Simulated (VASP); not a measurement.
Runs of VASP 6.6.1 on P. The structure is that of space group Pmna (No. 53), or close to it. The cells are those of the table. 

```csv
cell,gap on the mesh (eV),largest force (eV/Å)
"a = 3.087, b = 32.782, c = 4.437 Å, 4 atoms",0.80,1.41
"a = 3.383, b = 35.921, c = 4.437 Å, 4 atoms",0.60,0.52
"a = 3.186, b = 33.829, c = 4.437 Å, 4 atoms",0.84,0.61
"a = 3.137, b = 33.305, c = 4.437 Å, 4 atoms",0.86,0.99
"a = 3.334, b = 35.398, c = 4.437 Å, 4 atoms",(a),0.28
"a = 3.235, b = 34.352, c = 4.437 Å, 4 atoms",(b),0.28
```

Alike in all rows: task single point; level PBEsol; potentials or basis VASP PAW PBE potentials, release 64 (P); no spin polarisation; k mesh 8 × 1 × 6; cutoff (eV) 520; smearing gaussian 0.05 eV.

Problem. Fill in the values left out.

Solution. (a) 0.66; (b) 0.78.

Caveats: there is no dipole correction, which matters where the two faces differ; the PAW data sets were made with another functional, which shifts forces and pressure a little.

A k mesh can miss the band edges.

Run times: 6 timed runs behind this (PBEsol single point; inputs of 4 atoms) took 5 to 8.7 min of wall time each (median 6.2 min), on one MPI rank of AMD EPYC 7R43 (Zen 3). Launch command: `mpirun -np 1 vasp_std > vasp.out`. The hosts were shared with other jobs, which can slow a run.
